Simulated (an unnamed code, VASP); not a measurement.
# One calculation of WS2, two programs

```
S W
1.0
     3.12385    0.00000    0.00000
    -1.56192    2.70533    0.00000
     0.00000    0.00000   30.08000
S W
2 1
Direct
  0.66667 0.33333 0.23263
  0.66667 0.33333 0.33718
  0.33333 0.66667 0.28491
```

Alike in both runs: functional PBEsol; dispersion D3(BJ); k mesh 12 × 12 × 1; occupations gaussian, width 0.03 eV; no spin polarisation.

The unnamed code relaxed the structure, and its values are those at the end. VASP's run is a single point on that final structure, the one shown.

```csv
,VASP,unnamed code
version,VASP 6.6.1,unnamed code
potentials or method,"VASP PAW PBE potentials, release 64 (S, W_sv)","scalar-relativistic, plane waves, PAW"
plane-wave cutoff (eV),400,420
valence electrons in the cell,26,26
```

|  | VASP | unnamed code | unnamed code less VASP |
| --- | --- | --- | --- |
| gap on the k mesh at the Fermi level (eV) | 1.99 | 1.99 | 0.000 |
| least direct gap on the mesh (eV) | 2.04 | 2.04 | -0.004 |
| rms of the force components (eV/Å) | 0.009 | 0.000 | -0.0090 |

VASP's potentials were made for PBE, not for PBEsol, and the unnamed code warns of the same on its side. The unnamed code's warnings: slab cell height set, structure snapped to symmetry.

Neither program's run includes spin-orbit coupling.

How long it took:

|  | unnamed code | VASP |
| --- | --- | --- |
| wall time | 22 s | not given |
| run on | 2 threads | 1 core |
| processor | AMD EPYC 7R13 (Zen 3) | Intel Xeon 8259CL |
| launch command | `dft run input.yaml --threads 2 --pin off --max-ram 22528MiB --backend cpu --events-out ev --progress --plain --runs-dir out` | `mpirun -np 1 vasp_std > vasp.out` |

Each run was timed once on a host shared with other jobs, which can slow it. The unnamed code's time covers its whole relaxation, of 5 steps. The unnamed code was a development build. These times show the scale of the cost.
